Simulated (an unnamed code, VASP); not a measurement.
## One calculation of KCl, two programs

INCAR

```
ALGO     = Normal         # electronic algorithm
EDIFF    = 1E-8           # SCF threshold, eV
ENCUT    = 400            # plane-wave cutoff, eV
GGA      = PS             # functional
GGA_COMPAT= False        
ISIF     = 2              # what is computed and relaxed
ISMEAR   = -1             # smearing method
LASPH    = True           # aspherical terms in the spheres
LCHARG   = False          # write CHGCAR
LEFG     = True         
LREAL    = False          # projectors in reciprocal space
LWAVE    = False          # write WAVECAR
NBANDS   = 15             # bands
NELM     = 120            # most SCF steps
PREC     = Accurate       # precision mode
SIGMA    = 0.02           # smearing width, eV
```

The input KPOINTS:

```
k-points
0
Gamma
  7 7 7
```

POSCAR

```
KCl
1.0
    3.6340000000      0.0000000000      0.0000000000
    0.0000000000      3.6340000000      0.0000000000
    0.0000000000      0.0000000000      3.7430200000
K Cl
1 1
Direct
    0.0000000000      0.0000000000      0.0000000000
    0.5000000000      0.5000000000      0.5000000000
```

Input for the unnamed code:

```yaml
crystal:
  lattice:
    - [3.634, 0.0, 0.0]
    - [0.0, 3.634, 0.0]
    - [0.0, 0.0, 3.74302]
  atoms:
    - { symbol: K, position: [0.0, 0.0, 0.0] }
    - { symbol: Cl, position: [0.5, 0.5, 0.5] }
kpoints:
  mp_grid: { grid: [7, 7, 7] }
scf:
  occupations: { method: fermi_dirac, width: 0.02 }
hamiltonian:
  xc: pbesol
  pseudopotentials: { kind: all_electron, datasets: crystal }
output:
  forces: true
  stress: true
  eigenvalues: true
  efg: { contact_densities: true }
```

Change from the starting cell: zz strain of +3 %, crystal datasets.

Alike in both runs: task electric field gradients; functional PBEsol; k mesh 7 × 7 × 7; occupations fermi-dirac, width 0.02 eV; no spin polarisation.

|  | VASP | unnamed code |
| --- | --- | --- |
| version | VASP 6.6.1 | unnamed code |
| potentials or method | VASP PAW PBE potentials, release 64 (K_sv, Cl), cutoff 400 eV | all-electron PAW with datasets made for the crystal, scalar-relativistic |

```tsv
	VASP	unnamed code	unnamed code less VASP
gap on the k mesh at the Fermi level (eV)	5.17	5.18	+0.006
pressure (GPa)	1.5	1.4	-0.09
traceless stress, the component that is largest in VASP (GPa)	-0.96	-0.96	-0.003
size of Vzz on the site where it differs most (V/Å²)	7.5	7.7	+0.17
```

VASP's potentials were made for PBE, not for PBEsol. The unnamed code ran all-electron here, and VASP with PAW potentials.

Run times:

|  | unnamed code | VASP |
| --- | --- | --- |
| wall time | 3.5 s | not given |
| run on | 1 thread | 1 core |
| processor | Arm Neoverse V2 | Intel Xeon 8259CL |
| launch command | `dft run input.yaml --threads 1 --pin off --max-ram 3072MiB --backend cpu --events-out ev --progress --plain --runs-dir out` | `mpirun -np 1 vasp_std > vasp.out` |

Each run was timed once on a host shared with other jobs, which can slow it. A time includes anything else that the run computed. The unnamed code was a development build. These times show the scale of the cost.
